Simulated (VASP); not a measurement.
# BeTe4 (P3m1) in VASP: single point with PBE

Aim: the single point of BeTe4 with PBE.

Everything below comes from runs of VASP 6.6.1. Logs are shortened: lines on timing, memory, paths and dates and some standing lists are left out, and cuts for length are marked.

### Step 1. The cell of the first run

Symmetry: P3m1, No. 156, trigonal system. The conventional cell has a = 6.049 Å, b = 6.049 Å, c = 6.371 Å, α = 90.00°, β = 90.00°, γ = 120.00°. Be (site symmetry 3m) has 3 Te at 2.49 Å within 3.3 Å. Te (site symmetry m) has 1 Be at 2.49 Å and 4 Te at 3.02 to 3.03 Å within 3.3 Å. Within 4.6 Å of Te (site symmetry 3m) lie 6 Te at 3.48 to 3.78 Å and 3 Be at 3.83 Å.

The cell was generated, and may not be a known phase.

### Step 2. Single point, PBE

Contents of INCAR:

```
PREC = Accurate
ENCUT = 600
EDIFF = 1E-6
ISMEAR = 0
SIGMA = 0.2
LREAL = F
LASPH = T
NELM = 120
ALGO = Normal
ISIF = 2
LWAVE = F
LCHARG = T
GGA = PE
LELF = T
LVHAR = T
NBANDS = 21
GGA_COMPAT = F
```

Contents of KPOINTS:

```
regular mesh
0
Gamma
  4 4 3
```

Contents of POSCAR:

```
BeTe4
1.0
    6.0485782416      0.0000000032      0.0000000000
   -3.0242891236      5.2382224124      0.0000000000
    0.0000000000      0.0000000000      6.3707963112
Be Te
1 4
Direct
    0.0000000000      0.0000000000      0.2819505158
    0.8331582772      0.1668417228      0.5606897323
    0.8331582772      0.6663165544      0.5606897323
    0.3336834456      0.1668417228      0.5606897323
    0.6666666667      0.3333333333      1.0341341374
```

Potentials or basis: VASP PAW PBE potentials, release 64 (Be, Te).

Started as:

```
> cat potpaw_PBE.64/Be/POTCAR potpaw_PBE.64/Te/POTCAR > POTCAR
> mpirun -np 1 vasp_std > vasp.out
```

OUTCAR:

```text
PREC = Accurate
   ENCUT = 600
   EDIFF = 1E-6
   ISMEAR = 0
   LREAL = F
   LASPH = T
   NELM = 120
   ISIF = 2
   GGA = PE

 ion  position               nearest neighbor table
   1  0.000  0.000  0.282-   4 2.49   3 2.49   2 2.49
   2  0.833  0.167  0.561-   1 2.49   4 3.02   3 3.02   4 3.03   3 3.03   5 3.48
   3  0.833  0.666  0.561-   1 2.49   4 3.02   2 3.02   4 3.03   2 3.03   5 3.48
   4  0.334  0.167  0.561-   1 2.49   3 3.02   2 3.02   3 3.03   2 3.03   5 3.48
   5  0.667  0.333  0.034-   2 3.48   4 3.48   3 3.48

  LATTYP: Found a hexagonal cell.
 ALAT       =     6.0485782416
 C/A-ratio  =     1.0532717040

  Lattice vectors:

 A1 = (   6.0485782416,   0.0000000032,   0.0000000000)
 A2 = (  -3.0242891236,   5.2382224124,   0.0000000000)
 A3 = (   0.0000000000,   0.0000000000,   6.3707963112)

Analysis of symmetry for initial positions (statically):
=====================================================================
 Subroutine PRICEL returns:
 Original cell was already a primitive cell.

 Routine SETGRP: Setting up the symmetry group for a
 hexagonal supercell.

 Subroutine GETGRP returns: Found  6 space group operations
 (whereof  6 operations were pure point group operations)
 out of a pool of 24 trial point group operations.

The static configuration has the point symmetry C_3v.

Analysis of symmetry for dynamics (positions and initial velocities):
=====================================================================
 Subroutine PRICEL returns:
 Original cell was already a primitive cell.

 Routine SETGRP: Setting up the symmetry group for a
 hexagonal supercell.

 Subroutine GETGRP returns: Found  6 space group operations
 (whereof  6 operations were pure point group operations)
 out of a pool of 24 trial point group operations.

The dynamic configuration has the point symmetry C_3v.

 Subroutine INISYM returns: Found  6 space group operations
 (whereof  6 operations are pure point group operations),
 and found     1 'primitive' translations

----------------------------------------------------------------------------------------

                                     Primitive cell

  volume of cell :     201.8510

  direct lattice vectors                    reciprocal lattice vectors
     6.048578242  0.000000003  0.000000000     0.165328108  0.095452228  0.000000000
    -3.024289124  5.238222412  0.000000000    -0.000000000  0.190904456  0.000000000
     0.000000000  0.000000000  6.370796311     0.000000000  0.000000000  0.156966249

  length of vectors
     6.048578242  6.048578242  6.370796311     0.190904456  0.190904456  0.156966249

  position of ions in fractional coordinates (direct lattice)
     0.000000000  0.000000000  0.281950516
     0.833158277  0.166841723  0.560689732
     0.833158277  0.666316554  0.560689732
     0.333683446  0.166841723  0.560689732
     0.666666667  0.333333333  0.034134137

  ion indices of the primitive-cell ions
   primitive index   ion index
                 1           1
                 2           2
                 3           3
                 4           4
                 5           5

----------------------------------------------------------------------------------------

 KPOINTS: regular mesh

Automatic generation of k-mesh.
 Grid dimensions read from file:
 generate k-points for:    4    4    3

 Generating k-lattice:

  Cartesian coordinates                     Fractional coordinates (reciprocal lattice)
     0.041332027  0.023863057  0.000000000     0.250000000  0.000000000  0.000000000
    -0.000000000  0.047726114  0.000000000     0.000000000  0.250000000  0.000000000
     0.000000000  0.000000000  0.052322083     0.000000000  0.000000000  0.333333333

  Length of vectors
     0.047726114  0.047726114  0.052322083

  Shift w.r.t. Gamma in fractional coordinates (k-lattice)
     0.000000000  0.000000000  0.000000000

 Subroutine IBZKPT returns following result:
 ===========================================

 Found      9 irreducible k-points:

 Following reciprocal coordinates:
            Coordinates               Weight
  0.000000  0.000000  0.000000      1.000000
  0.250000  0.000000  0.000000      6.000000
  0.500000  0.000000  0.000000      3.000000
  0.250000  0.250000  0.000000      6.000000
  0.000000  0.000000  0.333333      2.000000
  0.250000  0.000000  0.333333      6.000000
  0.000000  0.250000  0.333333      6.000000
  0.500000  0.000000  0.333333      6.000000
  0.250000  0.250000  0.333333     12.000000
   k-points           NKPTS =      9   k-points in BZ     NKDIM =      9   number of bands    NBANDS=     21
   number of dos      NEDOS =    301   number of ions     NIONS =      5
   total plane-waves  NPLWV = 124416
   dimension x,y,z NGX =    48 NGY =   48 NGZ =   54
   dimension x,y,z NGXF=    96 NGYF=   96 NGZF=  108
   ions per type =               1   4
   NGX,Y,Z   is equivalent  to a cutoff of  13.19, 13.19, 14.09 a.u.
   NGXF,Y,Z  is equivalent  to a cutoff of  26.39, 26.39, 28.18 a.u.
 SYSTEM =  unknown system
   PREC   = accura    normal or accurate (medium, high low for compatibility)
   ISTART =      0    job   : 0-new  1-cont  2-samecut
   ICHARG =      2    charge: 1-file 2-atom 10-const
   ISPIN  =      1    spin polarized calculation?
   LNONCOLLINEAR =      F non collinear calculations
   LSORBIT =      F    spin-orbit coupling
   LASPH  =      T    aspherical Exc in radial PAW
   ENCUT  =  600.0 eV  44.10 Ry    6.64 a.u.  12.08 12.08 12.72*2*pi/ulx,y,z
   NELM   =    120;   NELMIN=  2; NELMDL= -5     # of ELM steps
   EDIFF  = 0.1E-05   stopping-criterion for ELM
   LREAL  =      F    real-space projection
   EDIFFG = 0.1E-04   stopping-criterion for IOM
   NSW    =      0    number of steps for IOM
   IBRION =     -1    ionic relax: 0-MD 1-quasi-New 2-CG
   NFREE  =      0    steps in history (QN), initial steepest desc. (CG)
   ISIF   =      2    stress and relaxation
   ISYM   =      2    0-nonsym 1-usesym 2-fastsym
   POTIM  = 0.5000    time-step for ionic-motion
   TEBEG  =    0.0;   TEEND  =   0.0 temperature during run
   PSTRESS=    0.0 pullay stress
   NELECT =      26.0000    total number of electrons
   NUPDOWN=      -1.0000    fix difference up-down
   EMIN   =  10.00;   EMAX   =-10.00  energy-range for DOS
   EFERMI =   0.00;   METHOD = LEGACY
   ISMEAR =     0;   SIGMA  =   0.20  broadening in eV -4-tet -1-fermi 0-gaus
   EFERMI_NEDOS =   21; number of points for ismear=-14 and -15
   IALGO  =     38    algorithm
   IMIX   =      4    mixing-type and parameters
     AMIX     =   0.40;   BMIX     =  1.00
     AMIX_MAG =   1.60;   BMIX_MAG =  1.00
  volume/ion in A,a.u.               =      40.37       272.43
  Fermi-wavevector in a.u.,A,eV,Ry     =   0.826778  1.562384  9.300426  0.683562
  Thomas-Fermi vector in A             =   1.938869
   LORBIT       =      0    0 simple, 1 ext, 2 COOP (PROOUT), +10 PAW based schemes
   GGA     = PE    functional components
   LHFCALC =     F    Hartree Fock is set to
   AEXX    =    0.0000 exact exchange contribution
   IVDW    =     0    specifies the selected vdW correction
   LEPSILON=     F    determine dielectric tensor
   LRPA    =     F    only Hartree local field effects (RPA)
 non-spin polarized calculation
 Gauss-broadening in eV      SIGMA  =   0.20
  energy-cutoff  :      600.00
  volume of cell :      201.85
 maximum number of plane-waves:      6755
   NGX = 25   NGY = 25   NGZ = 25

 number of electron      26.0000002 magnetization

 Free energy of the ion-electron system (eV)
  ---------------------------------------------------
  ext. energy  EPLUGINS =         0.00000000
  ---------------------------------------------------
  free energy    TOTEN  =       -13.33403805 eV

  energy without entropy =      -13.24940352  energy(sigma->0) =      -13.29172079

 E-fermi :   3.0080     XC(G=0):  -7.4448

 val. band max:        2.7185485527   @ k =   0.5000   0.0000   0.3333
 cond. band min:       3.0116285535   @ k =   0.0000   0.0000   0.3333
 fundamental gap:      0.2930800008
 Fermi energy:         3.0080345987

 k-point     1 :       0.0000    0.0000    0.0000
  band No.  band energies     occupation
      1     -10.8655      2.00000
      2      -7.2644      2.00000
      3      -7.2644      2.00000
      4      -6.8872      2.00000
      5      -4.3765      2.00000
      6      -1.9825      2.00000
[... 13 lines left out ...]
     20       6.9136      0.00000
     21       7.7434      0.00000

 k-point     2 :       0.2500    0.0000    0.0000
  band No.  band energies     occupation
      1     -10.6110      2.00000
      2      -8.2951      2.00000
      3      -7.3496      2.00000
      4      -6.7214      2.00000
      5      -3.3691      2.00000
      6      -1.7233      2.00000
[... 13 lines left out ...]
     20       7.2937      0.00000
     21       7.6043      0.00000

 k-point     3 :       0.5000    0.0000    0.0000
  band No.  band energies     occupation
      1     -10.1393      2.00000
      2      -9.2107      2.00000
      3      -7.4287      2.00000
      4      -6.6866      2.00000
      5      -2.7252      2.00000
      6      -1.3091      2.00000
[... 13 lines left out ...]
     20       7.8535      0.00000
     21       8.1581      0.00000

 k-point     4 :       0.2500    0.2500    0.0000
  band No.  band energies     occupation
      1     -10.1510      2.00000
      2      -9.1721      2.00000
      3      -7.4918      2.00000
      4      -6.6823      2.00000
      5      -2.2911      2.00000
      6      -1.2067      2.00000
[... 13 lines left out ...]
     20       7.8797      0.00000
     21       8.0115      0.00000

 k-point     5 :       0.0000    0.0000    0.3333
  band No.  band energies     occupation
      1     -10.8378      2.00000
      2      -7.2559      2.00000
      3      -7.2559      2.00000
      4      -7.0171      2.00000
      5      -4.4907      2.00000
      6      -1.4330      2.00000
[... 13 lines left out ...]
     20       6.7743      0.00000
     21       6.7743      0.00000

 k-point     6 :       0.2500    0.0000    0.3333
  band No.  band energies     occupation
      1     -10.5831      2.00000
      2      -8.2480      2.00000
      3      -7.3409      2.00000
      4      -6.9457      2.00000
      5      -3.4035      2.00000
      6      -1.3429      2.00000
[... 13 lines left out ...]
     20       6.9100      0.00000
     21       7.4399      0.00000

 k-point     7 :       0.0000    0.2500    0.3333
  band No.  band energies     occupation
      1     -10.5831      2.00000
      2      -8.2479      2.00000
      3      -7.3409      2.00000
      4      -6.9458      2.00000
      5      -3.3996      2.00000
      6      -1.4410      2.00000
[... 13 lines left out ...]
     20       7.1695      0.00000
     21       7.5428      0.00000

 k-point     8 :       0.5000    0.0000    0.3333
  band No.  band energies     occupation
      1     -10.1134      2.00000
      2      -9.1640      2.00000
      3      -7.4199      2.00000
      4      -6.9226      2.00000
      5      -2.7314      2.00000
      6      -1.2534      2.00000
[... 13 lines left out ...]
     20       7.7995      0.00000
     21       8.2935      0.00000

 k-point     9 :       0.2500    0.2500    0.3333
  band No.  band energies     occupation
      1     -10.1250      2.00000
      2      -9.1246      2.00000
      3      -7.4827      2.00000
      4      -6.9212      2.00000
      5      -2.2816      2.00000
      6      -1.2909      2.00000
[... 13 lines left out ...]
     20       7.8005      0.00000
     21       8.1909      0.00000

------------------------ aborting loop because EDIFF is reached ----------------------------------------

  FORCE on cell =-STRESS in cart. coord.  units (eV):
  Direction    XX          YY          ZZ          XY          YZ          ZX
  --------------------------------------------------------------------------------------
  -------------------------------------------------------------------------------------
  Total        0.5252664      0.5252664      0.7491013     -0.0000000      0.0000000      0.0000000
  in kB        4.1692627      4.1692627      5.9459356     -0.0000000      0.0000000      0.0000000
  external PRESSURE =       4.7614870 kB  Pullay stress =       0.0000000 kB

 VOLUME and BASIS-vectors are now :
 -----------------------------------------------------------------------------
  energy-cutoff  :      600.00
  volume of cell :      201.85
      direct lattice vectors                 reciprocal lattice vectors
     6.048578242  0.000000003  0.000000000     0.165328108  0.095452228  0.000000000
    -3.024289124  5.238222412  0.000000000    -0.000000000  0.190904456  0.000000000
     0.000000000  0.000000000  6.370796311     0.000000000  0.000000000  0.156966249

 POSITION                                       TOTAL-FORCE (eV/Angst)
 -----------------------------------------------------------------------------------
      0.00000      0.00000      1.79625        -0.000000     -0.000000     -0.034050
      4.53485      0.87395      3.57204        -0.022310      0.012881      0.007645
      3.02429      3.49031      3.57204         0.000000     -0.025762      0.007645
      1.51373      0.87395      3.57204         0.022310      0.012881      0.007645
      3.02429      1.74607      0.21746        -0.000000     -0.000000      0.011114
 -----------------------------------------------------------------------------------
    total drift:                               -0.000000      0.000000      0.000165

  FREE ENERGIE OF THE ION-ELECTRON SYSTEM (eV)
  ---------------------------------------------------
  free  energy   TOTEN  =       -13.3340380527 eV

  energy  without entropy=      -13.2494035242  energy(sigma->0) =      -13.29172079
```

It took 55 s on 1 thread of Intel Xeon 8481C, shared host; peak memory 0.35 GiB.

What came out:

- Free energy: -13.3340 eV
- Pressure: 0.5 GPa
- Largest force: 0.034 eV/Å
- Band gap on the k mesh: zero (bands 13 and 14 overlap by 1.03 eV)

Forces in eV/Å, atoms in the order of the input:
```
Be   0.000  0.000 -0.034
Te  -0.022  0.013  0.008
Te   0.000 -0.026  0.008
Te   0.022  0.013  0.008
Te   0.000  0.000  0.011
```

Caveat: spin-orbit coupling is left out, which moves the levels of the heavy elements.

The gap in the log of VASP goes by the Fermi energy; the results here count the filled bands.